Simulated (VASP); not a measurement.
A run of VASP 6.6.1:

Contents of INCAR:

```
PREC     = Accurate       # precision mode
ENCUT    = 520            # plane-wave cutoff, eV
EDIFF    = 1E-6           # SCF threshold, eV
ISMEAR   = -1             # smearing method
SIGMA    = 0.2241         # smearing width, eV
LREAL    = Auto         
LASPH    = T              # aspherical terms in the spheres
NELM     = 100            # most SCF steps
ALGO     = Normal         # electronic algorithm
ISIF     = 2              # what is computed and relaxed
LWAVE    = F              # write WAVECAR
LCHARG   = F              # write CHGCAR
GGA      = PS             # functional
NBANDS   = 86             # bands
```

KPOINTS

```
Automatic mesh
0
Gamma
  2 2 2
  0.5 0.5 0.5
```

POSCAR

```
SiGe
1.0
    2.0152437186     -3.4905045103     -6.6590150200
    2.0152437186     -3.4905045103      6.6590150200
   -8.0609748746      0.0000000000      0.0000000000
Si Ge
8 8
Direct
    0.8828898399      0.8106031731      0.1903097554
    0.3465044697      0.2206739981      0.1602729030
    0.9224658981      0.7739739669      0.6449807700
    0.4321368903      0.3149450838      0.6922832960
    1.0180381913      0.3581886509      0.3294287032
    0.5097647428      0.8597851277      0.3163944577
    0.9695109071      0.3399470771      0.8488871488
    0.4372714589      0.8279619728      0.8145277498
    0.0850559721      0.6214665357      0.1949122867
    0.5786467629      0.0931919335      0.1406648365
    0.0673929547      0.5544031191      0.6595875455
    0.6006109053      0.0575160197      0.6752973724
    0.1986783594      0.1847407125      0.3930020780
    0.6278719896      0.6064739301      0.3219753072
    0.1621501303      0.1747309700      0.8405342563
    0.6714472366      0.7060862935      0.7751534884
```

Potentials or basis: VASP PAW PBE potentials, release 64 (Si, Ge_d).

Launch:

```console
$ cat potpaw_PBE.64/Si/POTCAR potpaw_PBE.64/Ge_d/POTCAR > POTCAR
$ mpirun -np 1 vasp_std > vasp.out
```

Hardware: 1 thread of Intel(R) Xeon(R) Platinum 8488C (Sapphire Rapids) (shared host).

How long does it take, and how much memory?

Run time: 2.6 min on 1 thread of Intel(R) Xeon(R) Platinum 8488C (Sapphire Rapids), on a shared host, peak memory 0.49 GiB. Counts: scf iterations 14, k points 4.
